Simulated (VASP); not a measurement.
# SnSe in VASP: single point with HSE06

Aim: the single point of SnSe with HSE06.

Everything below comes from runs of VASP 6.6.1. Logs are shortened: lines on timing, memory, paths and dates and some standing lists are left out, and cuts for length are marked.

### Step 1. The cell of the first run

The cell holds a slab with vacuum, 4 atoms: a = 4.285 Å, b = 4.285 Å, c = 10.991 Å, α = 90.00°, β = 90.00°, γ = 90.00°.

### Step 2. Single point, HSE06

POSCAR

```
SnSe
1.0
    4.2853274200      0.0000000000      0.0000000000
    0.0000000000      4.2853274200      0.0000000000
    0.0000000000      0.0000000000     10.9906921300
Sn Se
2 2
Direct
    0.5000000000      0.0000000000      0.3722291100
    1.0000000000      0.5000000000      0.6277708900
    0.5000000000      0.0000000000      0.6160394900
    1.0000000000      0.5000000000      0.3839605100
```

INCAR.step1

```
  ALGO = Normal
  EDIFF = 1E-5
  ENCUT = 400
  GGA = PE
  GGA_COMPAT = F
  ISIF = 2
  ISMEAR = 0
  LASPH = T
  LREAL = F
  LWAVE = T
  NBANDS = 28
  NELM = 120
  PREC = Accurate
  SIGMA = 0.01
```

INCAR.step2

```
  ALGO = Normal
  EDIFF = 1E-6
  ENCUT = 400
  GGA = PE
  GGA_COMPAT = F
  HFSCREEN = 0.2079
  ISIF = 2
  ISMEAR = 0
  ISTART = 1
  LASPH = T
  LCHARG = T
  LELF = T
  LHFCALC = T
  LREAL = F
  LVHAR = T
  LWAVE = F
  NBANDS = 28
  NELM = 120
  PREC = Accurate
  PRECFOCK = Normal
  SIGMA = 0.01
```

KPOINTS

```
k-points
0
Gamma
  4 4 2
```

Potentials or basis: VASP PAW PBE potentials, release 64 (Sn_d, Se).

Run with:

```console
$ cat potpaw_PBE.64/Sn_d/POTCAR potpaw_PBE.64/Se/POTCAR > POTCAR
$ cp INCAR.step1 INCAR
$ mpirun -np 1 vasp_std > vasp.out
$ cp INCAR.step2 INCAR
$ mpirun -np 1 vasp_std > vasp.out
```

OUTCAR:

```text
EDIFF = 1E-6
   ENCUT = 400
   GGA = PE
   HFSCREEN = 0.2079
   ISIF = 2
   ISMEAR = 0
   ISTART = 1
   LASPH = T
   LHFCALC = T
   LREAL = F
   NELM = 120
   PREC = Accurate
   PRECFOCK = Normal

 ion  position               nearest neighbor table
   1  0.500  0.000  0.372-   3 2.68   4 3.03   4 3.03   4 3.03   4 3.03
   2  0.000  0.500  0.628-   4 2.68   3 3.03   3 3.03   3 3.03   3 3.03
   3  0.500  0.000  0.616-   1 2.68   2 3.03   2 3.03   2 3.03   2 3.03
   4  0.000  0.500  0.384-   2 2.68   1 3.03   1 3.03   1 3.03   1 3.03

  LATTYP: Found a simple tetragonal cell.
 ALAT       =     4.2853274200
 C/A-ratio  =     2.5647263448

  Lattice vectors:

 A1 = (   4.2853274200,   0.0000000000,   0.0000000000)
 A2 = (   0.0000000000,   4.2853274200,   0.0000000000)
 A3 = (   0.0000000000,   0.0000000000,  10.9906921300)

Analysis of symmetry for initial positions (statically):
=====================================================================
 Subroutine PRICEL returns:
 Original cell was already a primitive cell.

 Routine SETGRP: Setting up the symmetry group for a
 simple tetragonal supercell.

 Subroutine GETGRP returns: Found 16 space group operations
 (whereof  8 operations were pure point group operations)
 out of a pool of 16 trial point group operations.

The static configuration has the point symmetry D_2d.
 The point group associated with its full space group is D_4h.

Analysis of symmetry for dynamics (positions and initial velocities):
=====================================================================
 Subroutine PRICEL returns:
 Original cell was already a primitive cell.

 Routine SETGRP: Setting up the symmetry group for a
 simple tetragonal supercell.

 Subroutine GETGRP returns: Found 16 space group operations
 (whereof  8 operations were pure point group operations)
 out of a pool of 16 trial point group operations.

The dynamic configuration has the point symmetry D_2d.
 The point group associated with its full space group is D_4h.

 Subroutine INISYM returns: Found 16 space group operations
 (whereof  8 operations are pure point group operations),
 and found     1 'primitive' translations

----------------------------------------------------------------------------------------

                                     Primitive cell

  volume of cell :     201.8334

  direct lattice vectors                    reciprocal lattice vectors
     4.285327420  0.000000000  0.000000000     0.233354398  0.000000000  0.000000000
     0.000000000  4.285327420  0.000000000     0.000000000  0.233354398  0.000000000
     0.000000000  0.000000000 10.990692130     0.000000000  0.000000000  0.090986081

  length of vectors
     4.285327420  4.285327420 10.990692130     0.233354398  0.233354398  0.090986081

  position of ions in fractional coordinates (direct lattice)
     0.500000000  0.000000000  0.372229110
     0.000000000  0.500000000  0.627770890
     0.500000000  0.000000000  0.616039490
     0.000000000  0.500000000  0.383960510

  ion indices of the primitive-cell ions
   primitive index   ion index
                 1           1
                 2           2
                 3           3
                 4           4

----------------------------------------------------------------------------------------

 KPOINTS: k-points

Automatic generation of k-mesh.
 Grid dimensions read from file:
 generate k-points for:    4    4    2

 Generating k-lattice:

  Cartesian coordinates                     Fractional coordinates (reciprocal lattice)
     0.058338599  0.000000000  0.000000000     0.250000000  0.000000000  0.000000000
     0.000000000  0.058338599  0.000000000     0.000000000  0.250000000  0.000000000
     0.000000000  0.000000000  0.045493040     0.000000000  0.000000000  0.500000000

  Length of vectors
     0.058338599  0.058338599  0.045493040

  Shift w.r.t. Gamma in fractional coordinates (k-lattice)
     0.000000000  0.000000000  0.000000000

 Subroutine IBZKPT returns following result:
 ===========================================

 Found     12 irreducible k-points:

 Following reciprocal coordinates:
            Coordinates               Weight
  0.000000  0.000000  0.000000      1.000000
  0.250000  0.000000  0.000000      4.000000
  0.500000  0.000000  0.000000      2.000000
  0.250000  0.250000  0.000000      4.000000
  0.500000  0.250000  0.000000      4.000000
  0.500000  0.500000  0.000000      1.000000
  0.000000  0.000000  0.500000      1.000000
  0.250000  0.000000  0.500000      4.000000
  0.500000  0.000000  0.500000      2.000000
  0.250000  0.250000  0.500000      4.000000
  0.500000  0.250000  0.500000      4.000000
  0.500000  0.500000  0.500000      1.000000
   k-points           NKPTS =     12   k-points in BZ     NKDIM =     32   number of bands    NBANDS=     28
   number of dos      NEDOS =    301   number of ions     NIONS =      4
   total plane-waves  NPLWV =  56448
   dimension x,y,z NGX =    28 NGY =   28 NGZ =   72
   dimension x,y,z NGXF=    56 NGYF=   56 NGZF=  144
   ions per type =               2   2
   NGX,Y,Z   is equivalent  to a cutoff of  10.86, 10.86, 10.89 a.u.
   NGXF,Y,Z  is equivalent  to a cutoff of  21.72, 21.72, 21.78 a.u.
 SYSTEM =  unknown system
   PREC   = accura    normal or accurate (medium, high low for compatibility)
   ISTART =      1    job   : 0-new  1-cont  2-samecut
   ICHARG =      0    charge: 1-file 2-atom 10-const
   ISPIN  =      1    spin polarized calculation?
   LNONCOLLINEAR =      F non collinear calculations
   LSORBIT =      F    spin-orbit coupling
   LASPH  =      T    aspherical Exc in radial PAW
   ENCUT  =  400.0 eV  29.40 Ry    5.42 a.u.   6.99  6.99 17.92*2*pi/ulx,y,z
   NELM   =    120;   NELMIN=  2; NELMDL=  0     # of ELM steps
   EDIFF  = 0.1E-05   stopping-criterion for ELM
   LREAL  =      F    real-space projection
   EDIFFG = 0.1E-04   stopping-criterion for IOM
   NSW    =      0    number of steps for IOM
   IBRION =     -1    ionic relax: 0-MD 1-quasi-New 2-CG
   NFREE  =      0    steps in history (QN), initial steepest desc. (CG)
   ISIF   =      2    stress and relaxation
   ISYM   =      3    0-nonsym 1-usesym 2-fastsym
   POTIM  = 0.5000    time-step for ionic-motion
   TEBEG  =    0.0;   TEEND  =   0.0 temperature during run
   PSTRESS=    0.0 pullay stress
   NELECT =      40.0000    total number of electrons
   NUPDOWN=      -1.0000    fix difference up-down
   EMIN   =  10.00;   EMAX   =-10.00  energy-range for DOS
   EFERMI =   0.00;   METHOD = LEGACY
   ISMEAR =     0;   SIGMA  =   0.01  broadening in eV -4-tet -1-fermi 0-gaus
   EFERMI_NEDOS =   21; number of points for ismear=-14 and -15
   IALGO  =     38    algorithm
   IMIX   =      1    mixing-type and parameters
     AMIX     =   0.40;   BMIX     =  1.00
     AMIX_MAG =   1.60;   BMIX_MAG =  1.00
  volume/ion in A,a.u.               =      50.46       340.51
  Fermi-wavevector in a.u.,A,eV,Ry     =   0.954473  1.803693 12.395171  0.911019
  Thomas-Fermi vector in A             =   2.083223
   LORBIT       =      0    0 simple, 1 ext, 2 COOP (PROOUT), +10 PAW based schemes
   GGA     = PE    functional components
   LHFCALC =     T    Hartree Fock is set to
   PRECFOCK=normal    Normal, Fast or Accurate (Low or Medium for compatibility)
   ENCUT4O =  -1.0   cutoff for four orbital integrals eV
   NKREDX  =     1    reduce k-point grid by
   NKREDY  =     1    reduce k-point grid by
   NKREDZ  =     1    reduce k-point grid by
   AEXX    =    0.2500 exact exchange contribution
   HFSCREEN=    0.2079 screening length (either q_TF or 0.3 A-1)
   HFSCREENC=   0.2079 screening length for correlation (either q_TF or 0.3 A-1)
   ENCUTFOCK=  -1.0 apply spherical cutoff to Coloumb kernel
   IVDW    =     0    specifies the selected vdW correction
   LEPSILON=     F    determine dielectric tensor
   LRPA    =     F    only Hartree local field effects (RPA)
 non-spin polarized calculation
 Gauss-broadening in eV      SIGMA  =   0.01
  energy-cutoff  :      400.00
  volume of cell :      201.83
 maximum number of plane-waves:      3708
 NGX is ok and might be reduce to    28

 number of electron      40.0000022 magnetization

 Free energy of the ion-electron system (eV)
  ---------------------------------------------------
  ext. energy  EPLUGINS =         0.00000000
  ---------------------------------------------------
  free energy    TOTEN  =       -19.45429253 eV

  energy without entropy =      -19.45429253  energy(sigma->0) =      -19.45429253

 E-fermi :   0.2317     XC(G=0):  -5.1106

 val. band max:        0.1700125155   @ k =   0.5000   0.0000   0.0000
 cond. band min:       2.3292143869   @ k =   0.0000   0.0000   0.5000
 fundamental gap:      2.1592018713
 Fermi energy:         0.2316764637

 k-point     1 :       0.0000    0.0000    0.0000
  band No.  band energies     occupation
      1     -22.9445      2.00000
      2     -22.9423      2.00000
      3     -22.9391      2.00000
      4     -22.9355      2.00000
      5     -22.9167      2.00000
      6     -22.8864      2.00000
[... 20 lines left out ...]
     27       6.7398      0.00000
     28       6.9894      0.00000

 k-point     2 :       0.2500    0.0000    0.0000
  band No.  band energies     occupation
      1     -22.9460      2.00000
      2     -22.9413      2.00000
      3     -22.9396      2.00000
      4     -22.9355      2.00000
      5     -22.9089      2.00000
      6     -22.8877      2.00000
[... 20 lines left out ...]
     27       6.1092      0.00000
     28       6.8427      0.00000

 k-point     3 :       0.5000    0.0000    0.0000
  band No.  band energies     occupation
      1     -22.9483      2.00000
      2     -22.9483      2.00000
      3     -22.9337      2.00000
      4     -22.9337      2.00000
      5     -22.8950      2.00000
      6     -22.8950      2.00000
[... 20 lines left out ...]
     27       6.4254      0.00000
     28       6.4254      0.00000

 k-point     4 :       0.2500    0.2500    0.0000
  band No.  band energies     occupation
      1     -22.9516      2.00000
      2     -22.9493      2.00000
      3     -22.9340      2.00000
      4     -22.9311      2.00000
      5     -22.9014      2.00000
      6     -22.8879      2.00000
[... 20 lines left out ...]
     27       6.4430      0.00000
     28       6.5979      0.00000

 k-point     5 :       0.5000    0.2500    0.0000
  band No.  band energies     occupation
      1     -22.9567      2.00000
      2     -22.9567      2.00000
      3     -22.9281      2.00000
      4     -22.9281      2.00000
      5     -22.8912      2.00000
      6     -22.8912      2.00000
[... 20 lines left out ...]
     27       6.5348      0.00000
     28       6.5348      0.00000

 k-point     6 :       0.5000    0.5000    0.0000
  band No.  band energies     occupation
      1     -22.9647      2.00000
      2     -22.9647      2.00000
      3     -22.9228      2.00000
      4     -22.9228      2.00000
      5     -22.8879      2.00000
      6     -22.8879      2.00000
[... 20 lines left out ...]
     27       7.7303      0.00000
     28       7.7303      0.00000

 k-point     7 :       0.0000    0.0000    0.5000
  band No.  band energies     occupation
      1     -22.9445      2.00000
      2     -22.9423      2.00000
      3     -22.9391      2.00000
      4     -22.9355      2.00000
      5     -22.9167      2.00000
      6     -22.8864      2.00000
[... 20 lines left out ...]
     27       6.7338      0.00000
     28       6.9905      0.00000

 k-point     8 :       0.2500    0.0000    0.5000
  band No.  band energies     occupation
      1     -22.9460      2.00000
      2     -22.9414      2.00000
      3     -22.9396      2.00000
      4     -22.9355      2.00000
      5     -22.9090      2.00000
      6     -22.8878      2.00000
[... 20 lines left out ...]
     27       5.9992      0.00000
     28       6.8724      0.00000

 k-point     9 :       0.5000    0.0000    0.5000
  band No.  band energies     occupation
      1     -22.9483      2.00000
      2     -22.9483      2.00000
      3     -22.9337      2.00000
      4     -22.9337      2.00000
      5     -22.8950      2.00000
      6     -22.8950      2.00000
[... 20 lines left out ...]
     27       7.0596      0.00000
     28       7.0596      0.00000

 k-point    10 :       0.2500    0.2500    0.5000
  band No.  band energies     occupation
      1     -22.9516      2.00000
      2     -22.9493      2.00000
      3     -22.9340      2.00000
      4     -22.9311      2.00000
      5     -22.9014      2.00000
      6     -22.8879      2.00000
[... 20 lines left out ...]
     27       6.4598      0.00000
     28       6.6563      0.00000

 k-point    11 :       0.5000    0.2500    0.5000
  band No.  band energies     occupation
      1     -22.9568      2.00000
      2     -22.9568      2.00000
      3     -22.9281      2.00000
      4     -22.9281      2.00000
      5     -22.8912      2.00000
      6     -22.8912      2.00000
[... 20 lines left out ...]
     27       6.7003      0.00000
     28       6.7003      0.00000

 k-point    12 :       0.5000    0.5000    0.5000
  band No.  band energies     occupation
      1     -22.9646      2.00000
      2     -22.9646      2.00000
      3     -22.9228      2.00000
      4     -22.9228      2.00000
      5     -22.8878      2.00000
      6     -22.8878      2.00000
[... 20 lines left out ...]
     27       7.7657      0.00000
     28       7.7657      0.00000

------------------------ aborting loop because EDIFF is reached ----------------------------------------

  FORCE on cell =-STRESS in cart. coord.  units (eV):
  Direction    XX          YY          ZZ          XY          YZ          ZX
  --------------------------------------------------------------------------------------
  -------------------------------------------------------------------------------------
  Total       -0.2518165     -0.2518165     -0.5325126      0.0000000      0.0000000      0.0000000
  in kB       -1.9989491     -1.9989491     -4.2271472      0.0000000      0.0000000      0.0000000
  external PRESSURE =      -2.7416818 kB  Pullay stress =       0.0000000 kB

 VOLUME and BASIS-vectors are now :
 -----------------------------------------------------------------------------
  energy-cutoff  :      400.00
  volume of cell :      201.83
      direct lattice vectors                 reciprocal lattice vectors
     4.285327420  0.000000000  0.000000000     0.233354398  0.000000000  0.000000000
     0.000000000  4.285327420  0.000000000     0.000000000  0.233354398  0.000000000
     0.000000000  0.000000000 10.990692130     0.000000000  0.000000000  0.090986081

 POSITION                                       TOTAL-FORCE (eV/Angst)
 -----------------------------------------------------------------------------------
      2.14266      0.00000      4.09106         0.000000      0.000000      0.097302
      0.00000      2.14266      6.89964         0.000000     -0.000000     -0.097302
      2.14266      0.00000      6.77070         0.000000     -0.000000     -0.082889
      0.00000      2.14266      4.21999        -0.000000     -0.000000      0.082889
 -----------------------------------------------------------------------------------
    total drift:                                0.000000      0.000000      0.000001

  FREE ENERGIE OF THE ION-ELECTRON SYSTEM (eV)
  ---------------------------------------------------
  free  energy   TOTEN  =       -19.4542925298 eV

  energy  without entropy=      -19.4542925298  energy(sigma->0) =      -19.45429253
```

Wall time 42 min (1 thread of AMD EPYC 7R13 (Zen 3), shared host); peak memory 0.37 GiB.

What came out:

```
Free energy            : -19.4543 eV
Largest force          : 0.097 eV/Å
Band gap on the k mesh : 2.16 eV (least direct gap 2.18 eV)
```

Forces in eV/Å, atoms in the order of the input:
```
Sn   0.000  0.000  0.097
Sn   0.000  0.000 -0.097
Se   0.000  0.000 -0.083
Se   0.000  0.000  0.083
```

Caveat: there is no dipole correction, which matters where the two faces differ; the PAW data sets were made with another functional, which shifts forces and pressure a little; spin-orbit coupling is left out, which moves the levels of the heavy elements.
